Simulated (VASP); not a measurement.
Crystal: La.

```
La
1.0
     3.77000    0.00000    0.00000
    -1.88500    3.26492    0.00000
     0.00000    0.00000   12.15900
La
4
Cartesian
  0.0000 0.0000 0.0000
  0.0000 0.0000 6.0795
  0.0000 2.1766 9.1193
  1.8850 1.0883 3.0398
```

- Program: VASP 6.6.1
- Task: relaxation of cell and atoms
- Functional: RPBE
- Potentials or basis: VASP PAW PBE potentials, release 64 (La)
- Cutoff: 600 eV
- k mesh: 6 × 6 × 2
- Occupations: gaussian, width 0.1 eV
- Spin: no spin polarisation

At the start: pressure 1.3 GPa; volume 37.42 Å³/atom.

Task: How do energy, volume and symmetry change on relaxing?

Result: Over 3 steps the energy falls by 7.6 meV/atom and the volume is 39.33 Å³/atom (+5.1 %); space group P6_3/mmc (No. 194, to 0.1 Å) before and after.

The path:
| step | energy change (eV) | largest force (eV/Å) | pressure (GPa) | volume (Å³) |
| --- | --- | --- | --- | --- |
| 1 | 0.0000 | 0.0000 | 1.29 | 149.66 |
| 2 | -0.0298 | 0.0000 | 0.16 | 156.30 |
| 3 | -0.0303 | 0.0000 | 0.01 | 157.33 |

Final structure:
```
La
1.0
     3.83532    0.00000    0.00000
    -1.91766    3.32148    0.00000
     0.00000    0.00000   12.35007
La
4
Direct
  0.00000 0.00000 0.00000
  0.00000 0.00000 0.50000
  0.33333 0.66667 0.75000
  0.66667 0.33333 0.25000
```

Caveat: the PAW data sets were made with another functional, which shifts forces and pressure a little.

The RPBE cell relaxation behind this (4 atoms in its input) needed 3.8 min (wall time) on one MPI rank of AMD EPYC 7R13 (Zen 3). The command was `mpirun -np 1 vasp_std > vasp.out`. The host was shared with other jobs, which can slow a run.
